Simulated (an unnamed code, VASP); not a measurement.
Two plane-wave programs on S

```
S
1.0
     0.00000    8.12585   13.79686
     6.75895    0.00000   13.79686
     6.75895    8.12585    0.00000
S
32
Direct
  0.36171 0.45316 0.51346
  0.67166 0.51346 0.45316
  0.51346 0.67166 0.36171
  0.45316 0.36171 0.67166
  0.57834 0.73654 0.79684
  0.73654 0.57834 0.88829
  0.79684 0.88829 0.57834
  0.88829 0.79684 0.73654
  0.25030 0.33709 0.50352
  0.90909 0.50352 0.33709
  0.50352 0.90909 0.25030
  0.33709 0.25030 0.90909
  0.34091 0.74648 0.91291
  0.74648 0.34091 0.99970
  0.91291 0.99970 0.34091
  0.99970 0.91291 0.74648
  0.41009 0.31073 0.42126
  0.85792 0.42126 0.31073
  0.42126 0.85792 0.41009
  0.31073 0.41009 0.85792
  0.39208 0.82874 0.93927
  0.82874 0.39208 0.83991
  0.93927 0.83991 0.39208
  0.83991 0.93927 0.82874
  0.84842 0.65832 0.19839
  0.65832 0.84842 0.29487
  0.19839 0.29487 0.84842
  0.29487 0.19839 0.65832
  0.59168 0.40158 0.95513
  0.05161 0.95513 0.40158
  0.95513 0.05161 0.59168
  0.40158 0.59168 0.05161
```

Alike in both runs: functional RPBE; k mesh 3 × 3 × 3; occupations fermi-dirac, width 0.05 eV; no spin polarisation.

The unnamed code relaxed the structure, and its values are those at the end. VASP's run is a single point on that final structure, the one shown.

```csv
,VASP,unnamed code
version,VASP 6.6.1,unnamed code
potentials or method,"VASP PAW PBE potentials, release 64 (S)","plane waves (420 eV) with PAW, scalar-relativistic"
plane-wave cutoff (eV),520,420
valence electrons in the cell,192,192
```

The unnamed code gave:

| Item | Value |
| --- | --- |
| pressure (GPa) | 0.0 |
| rms of the force components (eV/Å) | 0.006 |

What did VASP give for the same quantities?

Pressure (GPa): -0.3; rms of the force components (eV/Å): 0.081.

VASP's potentials were made for PBE, not for RPBE.
